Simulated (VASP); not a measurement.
Write the native input for VASP 6.6.1 that does the following.

```
Task                   : single point
Functional             : PBE
Potentials or basis    : VASP PAW PBE potentials, release 64 (Er, Ru_pv)
Cutoff                 : 600 eV
k mesh                 : 6 × 6 × 6
Occupations            : gaussian, width 0.1 eV
Spin                   : collinear spin, ferromagnetic start
Starting moments       : [0.0, 1.0] μB
Dipole correction      : no
Further INCAR settings : ALGO = Normal; EDIFF = 1e-06; NBANDS = 29
```

The structure of ErRu lies in POSCAR:

```
ErRu
1.0
    0.0000000000      2.7683628677      2.7683628677
    2.7683628677      0.0000000000      2.7683628677
    2.7683628677      2.7683628677      0.0000000000
Er Ru
1 1
Direct
    0.0000000000      0.0000000000      0.0000000000
    0.5000000000      0.5000000000      0.5000000000
```

The cell was generated, and may not be a known phase.

One way to write it, as run:

INCAR

```
SYSTEM = ErRu
PREC = Accurate
ENCUT = 600
EDIFF = 1E-6
ISMEAR = 0
SIGMA = 0.1
LREAL = .False.
LASPH = .True.
NELM = 200
ALGO = Normal
ISIF = 2
LWAVE = .False.
LCHARG = .False.
ISPIN = 2
MAGMOM = 0 1
LORBIT = 11
LMAXMIX = 6
GGA = PE
NBANDS = 29
GGA_COMPAT = .False.
```

KPOINTS

```
regular mesh
0
Gamma
  6 6 6
  0 0 0
```

Potentials or basis: VASP PAW PBE potentials, release 64 (Er, Ru_pv).

Command:

```bash
$ cat potpaw_PBE.64/Er/POTCAR potpaw_PBE.64/Ru_pv/POTCAR > POTCAR
$ mpirun -np 1 vasp_std > vasp.out
```

It gave:

- Pressure: 1.7 GPa
- Net moment: 3.36 μB per cell
- Site moments: Er +2.65; Ru +0.68 μB
- Valence electrons inside the program's atomic spheres: Er 19.71; Ru 12.75

Caveat: the magnetic or orbital state may not be the lowest.

It took 4.4 min on 1 thread of Intel Xeon 8481C, on a shared host, peak memory 0.24 GiB.
